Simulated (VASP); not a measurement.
# SiNi (Pmmn) in VASP: single point with BLYP

Aim: the single point of SiNi with BLYP.

Program: VASP 6.6.1. These are calculated values, not measurements. Logs are shortened: lines on timing, memory, paths and dates and some standing lists are left out, and cuts for length are marked.

**1. The cell of the first run**

It takes space group Pmmn (No. 59, orthorhombic). Conventional cell: a = 3.159 Å, b = 3.346 Å, c = 4.721 Å, α = 90.00°, β = 90.00°, γ = 90.00°. Ni (site symmetry mm2) has 6 Si at 2.36 to 2.44 Å and 6 Ni at 2.77 to 3.16 Å within 3.2 Å. Within 3.2 Å of Si (site symmetry mm2) lie 6 Ni at 2.36 to 2.44 Å and 6 Si at 2.76 to 3.16 Å.

**2. Single point, BLYP, collinear spin, ferromagnetic start**

INCAR

```
AGGAC    = 1.0          
AGGAX    = 1.0          
ALDAC    = 0.0          
ALDAX    = 1.0          
ALGO     = Normal         # electronic algorithm
EDIFF    = 1E-6           # SCF threshold, eV
ENCUT    = 690            # plane-wave cutoff, eV
GGA      = B5             # functional
GGA_COMPAT= F            
ISIF     = 2              # what is computed and relaxed
ISMEAR   = -1             # smearing method
ISPIN    = 2              # spin polarisation
LASPH    = T              # aspherical terms in the spheres
LCHARG   = F              # write CHGCAR
LMAXMIX  = 4              # l up to which the mixer works
LORBIT   = 11             # projections on sites
LREAL    = F              # projectors in reciprocal space
LWAVE    = F              # write WAVECAR
MAGMOM   = 1 1 0 0        # initial moments
NBANDS   = 34             # bands
NELM     = 200            # most SCF steps
PREC     = Accurate       # precision mode
SIGMA    = 0.05           # smearing width, eV
```

KPOINTS

```
k-points
0
Gamma
  9 8 6
```

POSCAR

```
SiNi
1.0
    3.1589289626      0.0000000000      0.0000000000
    0.0000000000      3.3457269668      0.0000000000
    0.0000000000      0.0000000000      4.7205375301
Ni Si
2 2
Direct
    0.5000000000      0.5000000000      0.3372033186
    0.0000000000      0.0000000000      0.6627966814
    0.5000000000      0.5000000000      0.8380682415
    0.0000000000      0.0000000000      0.1619317585
```

Potentials or basis: VASP PAW PBE potentials, release 64 (Ni_sv_GW, Si).

Launch:

```bash
$ cat potpaw_PBE.64/Ni_sv_GW/POTCAR potpaw_PBE.64/Si/POTCAR > POTCAR
$ mpirun -np 1 vasp_std > vasp.out
```

OUTCAR:

```text
EDIFF = 1E-6
   ENCUT = 690
   GGA = B5
   ISIF = 2
   ISMEAR = -1
   ISPIN = 2
   LASPH = T
   LORBIT = 11
   LREAL = F
   NELM = 200
   PREC = Accurate

 ion  position               nearest neighbor table
   1  0.500  0.500  0.337-   3 2.36   3 2.36   4 2.44   4 2.44   4 2.44   4 2.44
   2  0.000  0.000  0.663-   4 2.36   4 2.36   3 2.44   3 2.44   3 2.44   3 2.44
   3  0.500  0.500  0.838-   1 2.36   1 2.36   2 2.44   2 2.44   2 2.44   2 2.44   4 2.76   4 2.76
                             4 2.76   4 2.76
   4  0.000  0.000  0.162-   2 2.36   2 2.36   1 2.44   1 2.44   1 2.44   1 2.44   3 2.76   3 2.76
                             3 2.76   3 2.76

  LATTYP: Found a simple orthorhombic cell.
 ALAT       =     3.1589289626
 B/A-ratio  =     1.0591333349
 C/A-ratio  =     1.4943474785

  Lattice vectors:

 A1 = (   3.1589289626,   0.0000000000,   0.0000000000)
 A2 = (   0.0000000000,   3.3457269668,   0.0000000000)
 A3 = (   0.0000000000,   0.0000000000,   4.7205375301)

Analysis of symmetry for initial positions (statically):
=====================================================================
 Subroutine PRICEL returns:
 Original cell was already a primitive cell.

 Routine SETGRP: Setting up the symmetry group for a
 simple orthorhombic supercell.

 Subroutine GETGRP returns: Found  8 space group operations
 (whereof  4 operations were pure point group operations)
 out of a pool of  8 trial point group operations.

The static configuration has the point symmetry C_2v.
 The point group associated with its full space group is D_2h.

Analysis of symmetry for dynamics (positions and initial velocities):
=====================================================================
 Subroutine PRICEL returns:
 Original cell was already a primitive cell.

 Routine SETGRP: Setting up the symmetry group for a
 simple orthorhombic supercell.

 Subroutine GETGRP returns: Found  8 space group operations
 (whereof  4 operations were pure point group operations)
 out of a pool of  8 trial point group operations.

The dynamic configuration has the point symmetry C_2v.
 The point group associated with its full space group is D_2h.

Analysis of structural, dynamic, and magnetic symmetry:
=====================================================================
 Subroutine PRICEL returns:
 Original cell was already a primitive cell.

 Routine SETGRP: Setting up the symmetry group for a
 simple orthorhombic supercell.

 Subroutine GETGRP returns: Found  8 space group operations
 (whereof  4 operations were pure point group operations)
 out of a pool of  8 trial point group operations.

The overall configuration has the point symmetry C_2v.
 The point group associated with its full space group is D_2h.

 Subroutine INISYM returns: Found  8 space group operations
 (whereof  4 operations are pure point group operations),
 and found     1 'primitive' translations

----------------------------------------------------------------------------------------

                                     Primitive cell

  volume of cell :      49.8910

  direct lattice vectors                    reciprocal lattice vectors
     3.158928963  0.000000000  0.000000000     0.316562991  0.000000000  0.000000000
     0.000000000  3.345726967  0.000000000     0.000000000  0.298888705  0.000000000
     0.000000000  0.000000000  4.720537530     0.000000000  0.000000000  0.211840282

  length of vectors
     3.158928963  3.345726967  4.720537530     0.316562991  0.298888705  0.211840282

  position of ions in fractional coordinates (direct lattice)
     0.500000000  0.500000000  0.337203319
     0.000000000  0.000000000  0.662796681
     0.500000000  0.500000000  0.838068241
     0.000000000  0.000000000  0.161931759

  ion indices of the primitive-cell ions
   primitive index   ion index
                 1           1
                 2           2
                 3           3
                 4           4

----------------------------------------------------------------------------------------

 KPOINTS: k-points

Automatic generation of k-mesh.
 Grid dimensions read from file:
 generate k-points for:    9    8    6

 Generating k-lattice:

  Cartesian coordinates                     Fractional coordinates (reciprocal lattice)
     0.035173666  0.000000000  0.000000000     0.111111111  0.000000000  0.000000000
     0.000000000  0.037361088  0.000000000     0.000000000  0.125000000  0.000000000
     0.000000000  0.000000000  0.035306714     0.000000000  0.000000000  0.166666667

  Length of vectors
     0.035173666  0.037361088  0.035306714

  Shift w.r.t. Gamma in fractional coordinates (k-lattice)
     0.000000000  0.000000000  0.000000000

 Subroutine IBZKPT returns following result:
 ===========================================

 Found    100 irreducible k-points:

 Following reciprocal coordinates:
            Coordinates               Weight
  0.000000  0.000000  0.000000      1.000000
  0.111111  0.000000  0.000000      2.000000
  0.222222  0.000000  0.000000      2.000000
  0.333333  0.000000  0.000000      2.000000
  0.444444  0.000000  0.000000      2.000000
  0.000000  0.125000  0.000000      2.000000
[... 16 lines left out ...]
  0.222222  0.500000  0.000000      2.000000
  0.333333  0.500000  0.000000      2.000000
 [... further k-points ...]
   k-points           NKPTS =    100   k-points in BZ     NKDIM =    100   number of bands    NBANDS=     34
   number of dos      NEDOS =    301   number of ions     NIONS =      4
   total plane-waves  NPLWV =  33600
   dimension x,y,z NGX =    28 NGY =   30 NGZ =   40
   dimension x,y,z NGXF=    56 NGYF=   60 NGZF=   80
   ions per type =               2   2
   NGX,Y,Z   is equivalent  to a cutoff of  14.74, 14.91, 14.09 a.u.
   NGXF,Y,Z  is equivalent  to a cutoff of  29.47, 29.81, 28.17 a.u.
 SYSTEM =  unknown system
   PREC   = accura    normal or accurate (medium, high low for compatibility)
   ISTART =      0    job   : 0-new  1-cont  2-samecut
   ICHARG =      2    charge: 1-file 2-atom 10-const
   ISPIN  =      2    spin polarized calculation?
   LNONCOLLINEAR =      F non collinear calculations
   LSORBIT =      F    spin-orbit coupling
   LASPH  =      T    aspherical Exc in radial PAW
   ENCUT  =  690.0 eV  50.71 Ry    7.12 a.u.   6.77  7.17 10.11*2*pi/ulx,y,z
   NELM   =    200;   NELMIN=  2; NELMDL= -5     # of ELM steps
   EDIFF  = 0.1E-05   stopping-criterion for ELM
   LREAL  =      F    real-space projection
   EDIFFG = 0.1E-04   stopping-criterion for IOM
   NSW    =      0    number of steps for IOM
   IBRION =     -1    ionic relax: 0-MD 1-quasi-New 2-CG
   NFREE  =      0    steps in history (QN), initial steepest desc. (CG)
   ISIF   =      2    stress and relaxation
   ISYM   =      2    0-nonsym 1-usesym 2-fastsym
   POTIM  = 0.5000    time-step for ionic-motion
   TEBEG  =    0.0;   TEEND  =   0.0 temperature during run
   PSTRESS=    0.0 pullay stress
   NELECT =      44.0000    total number of electrons
   NUPDOWN=      -1.0000    fix difference up-down
   EMIN   =  10.00;   EMAX   =-10.00  energy-range for DOS
   EFERMI =   0.00;   METHOD = LEGACY
   ISMEAR =    -1;   SIGMA  =   0.05  broadening in eV -4-tet -1-fermi 0-gaus
   EFERMI_NEDOS =   21; number of points for ismear=-14 and -15
   IALGO  =     38    algorithm
   IMIX   =      4    mixing-type and parameters
     AMIX     =   0.40;   BMIX     =  1.00
     AMIX_MAG =   1.60;   BMIX_MAG =  1.00
  volume/ion in A,a.u.               =      12.47        84.17
  Fermi-wavevector in a.u.,A,eV,Ry     =   1.569947  2.966771 33.534756  2.464735
  Thomas-Fermi vector in A             =   2.671754
   LORBIT       =     11    0 simple, 1 ext, 2 COOP (PROOUT), +10 PAW based schemes
   GGA     = B5    functional components
   LHFCALC =     F    Hartree Fock is set to
   AEXX    =    0.0000 exact exchange contribution
   IVDW    =     0    specifies the selected vdW correction
   LEPSILON=     F    determine dielectric tensor
   LRPA    =     F    only Hartree local field effects (RPA)
 spin polarized calculation
  energy-cutoff  :      690.00
  volume of cell :       49.89
 maximum number of plane-waves:      2072
 NGX is ok and might be reduce to    28

 number of electron      44.0000026 magnetization      -0.0007481

 number of electron      44.0000026 magnetization       0.0000837

 Free energy of the ion-electron system (eV)
  ---------------------------------------------------
  ext. energy  EPLUGINS =         0.00000000
  ---------------------------------------------------
  free energy    TOTEN  =       -21.48552742 eV

  energy without entropy =      -21.47478621  energy(sigma->0) =      -21.48015682

 E-fermi :  10.0274     XC(G=0): -11.7560

 val. band max:        9.9983175177   @ k =   0.0000   0.1250   0.5000
 cond. band min:      10.0401098940   @ k =   0.2222   0.1250   0.3333
 fundamental gap:      0.0417923763
 Fermi energy:        10.0274233465

 spin component 1

 k-point     1 :       0.0000    0.0000    0.0000
  band No.  band energies     occupation
      1     -93.2893      1.00000
      2     -93.2843      1.00000
      3     -54.0727      1.00000
      4     -54.0548      1.00000
      5     -53.9409      1.00000
      6     -53.9185      1.00000
[... 26 lines left out ...]
     33      22.9565      0.00000
     34      23.1455      0.00000

 k-point     2 :       0.1111    0.0000    0.0000
  band No.  band energies     occupation
      1     -93.2892      1.00000
      2     -93.2842      1.00000
      3     -54.0721      1.00000
      4     -54.0555      1.00000
      5     -53.9400      1.00000
      6     -53.9191      1.00000
[... 26 lines left out ...]
     33      21.1623      0.00000
     34      24.0989      0.00000
[... 775 lines left out ...]
     33      24.8183      0.00000
     34      25.0988      0.00000

 k-point    24 :       0.3333    0.5000    0.0000
  band No.  band energies     occupation
      1     -93.2865      1.00000
      2     -93.2865      1.00000
      3     -54.0635      1.00000
      4     -54.0635      1.00000
      5     -53.9362      1.00000
      6     -53.9362      1.00000
[... 26 lines left out ...]
     33      26.1435      0.00000
     34      27.1028      0.00000

 [... further k-points ...]

 spin component 2

 k-point     1 :       0.0000    0.0000    0.0000
  band No.  band energies     occupation
      1     -93.2891      1.00000
      2     -93.2841      1.00000
      3     -54.0726      1.00000
      4     -54.0547      1.00000
      5     -53.9407      1.00000
      6     -53.9183      1.00000
[... 26 lines left out ...]
     33      23.0019      0.00000
     34      23.3356      0.00000

 k-point     2 :       0.1111    0.0000    0.0000
  band No.  band energies     occupation
      1     -93.2890      1.00000
      2     -93.2840      1.00000
      3     -54.0720      1.00000
      4     -54.0554      1.00000
      5     -53.9399      1.00000
      6     -53.9189      1.00000
[... 26 lines left out ...]
     33      21.1709      0.00000
     34      24.1461      0.00000
[... 775 lines left out ...]
     33      24.8024      0.00000
     34      24.9614      0.00000

 k-point    24 :       0.3333    0.5000    0.0000
  band No.  band energies     occupation
      1     -93.2863      1.00000
      2     -93.2863      1.00000
      3     -54.0633      1.00000
      4     -54.0633      1.00000
      5     -53.9360      1.00000
      6     -53.9360      1.00000
[... 26 lines left out ...]
     33      26.1126      0.00000
     34      26.2188      0.00000

 [... further k-points ...]
[... 5 lines left out ...]
  --------------------------------------------------------------------------------------
  -------------------------------------------------------------------------------------
  Total       -0.1066249     -0.1119626     -0.0295159      0.0000000      0.0000000      0.0000000
  in kB       -3.4241062     -3.5955193     -0.9478627      0.0000000      0.0000000      0.0000000
  external PRESSURE =      -2.6558294 kB  Pullay stress =       0.0000000 kB

 VOLUME and BASIS-vectors are now :
 -----------------------------------------------------------------------------
  energy-cutoff  :      690.00
  volume of cell :       49.89
      direct lattice vectors                 reciprocal lattice vectors
     3.158928963  0.000000000  0.000000000     0.316562991  0.000000000  0.000000000
     0.000000000  3.345726967  0.000000000     0.000000000  0.298888705  0.000000000
     0.000000000  0.000000000  4.720537530     0.000000000  0.000000000  0.211840282

 POSITION                                       TOTAL-FORCE (eV/Angst)
 -----------------------------------------------------------------------------------
      1.57946      1.67286      1.59178         0.000000      0.000000      0.017389
      0.00000      0.00000      3.12876         0.000000      0.000000     -0.017389
      1.57946      1.67286      3.95613         0.000000      0.000000      0.007186
      0.00000      0.00000      0.76440         0.000000      0.000000     -0.007186
 -----------------------------------------------------------------------------------
    total drift:                                0.000000      0.000000      0.000000

  FREE ENERGIE OF THE ION-ELECTRON SYSTEM (eV)
  ---------------------------------------------------
  free  energy   TOTEN  =       -21.4855274237 eV

  energy  without entropy=      -21.4747862139  energy(sigma->0) =      -21.48015682

 total charge

# of ion       s       p       d       f       tot
--------------------------------------------------
    1        2.221   6.311   7.920   0.003  16.455
    2        2.221   6.311   7.920   0.003  16.455
    3        0.769   0.828   0.000   0.000   1.597
    4        0.769   0.828   0.000   0.000   1.597
--------------------------------------------------
tot          5.979  14.279  15.841   0.006  36.105

 magnetization (x)

# of ion       s       p       d       f       tot
--------------------------------------------------
    1        0.000   0.000   0.000   0.000   0.000
    2        0.000   0.000   0.000   0.000   0.000
    3        0.000   0.000   0.000   0.000   0.000
    4        0.000   0.000   0.000   0.000   0.000
--------------------------------------------------
tot          0.000   0.000   0.000   0.000   0.000
```

It took 6 min on 1 thread of AMD EPYC 9R45 (Zen 5), shared host; peak memory 0.47 GiB.

Results:

| Quantity | Value |
| --- | --- |
| Free energy | -21.4855 eV |
| Pressure | -0.3 GPa |
| Largest force | 0.017 eV/Å |
| Band gap on the k mesh | zero (filled and empty bands overlap) |
| Net moment | 0.00 μB per cell |
| Valence electrons inside the program's atomic spheres | Ni 16.45; Si 1.60 |

Forces in eV/Å, atoms in the order of the input:
```
Ni   0.000  0.000  0.017
Ni   0.000  0.000 -0.017
Si   0.000  0.000  0.007
Si   0.000  0.000 -0.007
```

Caveat: the moments typed at the start vanished in this run; the PAW data sets were made with another functional, which shifts forces and pressure a little.

The gap in the log of VASP goes by the Fermi energy; the results here count the filled bands.